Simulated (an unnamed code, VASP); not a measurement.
Two plane-wave programs on Ba

```
Ba
1.0
     1.87680   -3.50400    0.00000
     1.87680    3.50400    0.00000
     0.00000    0.00000    5.70000
Ba
1
Direct
  0.00000 0.00000 0.00000
```

Change from the starting cell: strain -0.040 along x and y, +0.000 along z, atoms carried along.

Alike in both runs: task single point; functional PBEsol; k mesh 14 × 14 × 8; occupations gaussian, width 0.15 eV; no spin polarisation.

|  | VASP | unnamed code |
| --- | --- | --- |
| version | VASP 6.6.1 | unnamed code |
| potentials or method | VASP PAW PBE potentials, release 64 (Ba_sv) | scalar-relativistic, plane waves, PAW |
| plane-wave cutoff (eV) | 500 | 420 |
| valence electrons in the cell | 10 | 10 |

|  | VASP | unnamed code | unnamed code less VASP |
| --- | --- | --- | --- |
| gap on the k mesh at the Fermi level (eV) | none | none | - |
| pressure (GPa) | 0.7 | 0.6 | -0.08 |
| traceless stress, the component that is largest in VASP (GPa) | -3.35 | -3.26 | +0.090 |

VASP's potentials were made for PBE, not for PBEsol. A gap of «none» marks a metal or a gap that the smearing closes. The functional is the same, so the differences come from potentials, cutoffs and numerics.

Neither program's run includes spin-orbit coupling.

Run times:

|  | VASP | unnamed code |
| --- | --- | --- |
| wall time | not given | 17 s |
| run on | 1 core | 1 thread |
| processor | Intel Xeon 8259CL | Arm Neoverse V1 |
| launch command | `mpirun -np 1 vasp_std > vasp.out` | `dft run input.yaml --threads 1 --pin off --max-ram 2560MiB --backend cpu --events-out ev --progress --plain --runs-dir out` |

Each run was timed once on a shared host, so it is rough. A run may also have computed things that aren't shown. The unnamed code was a development build.
